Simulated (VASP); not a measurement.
Input of a VASP 6.6.1 run:

The input INCAR:

```
ALGO = Normal ; EDIFF = 1E-6
EDIFFG = -0.01 ; ENCUT = 600
GGA = PE ; IBRION = 2
ISIF = 3 ; ISMEAR = 0
LASPH = True ; LCHARG = False
LREAL = False ; LWAVE = False
NELM = 60 ; NSW = 100
PREC = Accurate ; SIGMA = 0.1
```

KPOINTS

```
k-points
0
Gamma
  18 18 18
```

Contents of POSCAR:

```
Y
1.0
    0.0000000000      2.5301657102      2.5301657102
    2.5301657102      0.0000000000      2.5301657102
    2.5301657102      2.5301657102      0.0000000000
Y
1
Direct
    0.5000000000      0.5000000000      0.5000000000
```

Potentials or basis: VASP PAW PBE potentials, release 64 (Y_sv).

Run with:

```console
$ cat potpaw_PBE.64/Y_sv/POTCAR > POTCAR
$ mpirun -np 1 vasp_std > vasp.out
```

Question: What does it give for the band gap on the k mesh?

Answer: Zero (an odd number of electrons rules out a gap without spin polarisation).

Question: Predict the relaxed cell.

Answer: a = 3.575 Å, b = 3.575 Å, c = 3.575 Å, α = 60.00°, β = 60.00°, γ = 60.00°.

Question: Estimate the space group after relaxing (to 0.1 Å).

Answer: Fm-3m (No. 225).

Question: What does it give for the relaxed volume?

Answer: 32.32 Å³/atom.

Final structure:
```yaml
crystal:
  lattice:
    - [0.00000, 2.52826, 2.52826]
    - [2.52826, 0.00000, 2.52826]
    - [2.52826, 2.52826, 0.00000]
  atoms:
    - { symbol: Y, position: [0.50000, 0.50000, 0.50000] }
```

Run time: the PBE cell relaxation behind this needed 46 s of wall time on one MPI rank of Intel Xeon 6975P-C (Granite Rapids). The host was shared, so the time is rough.
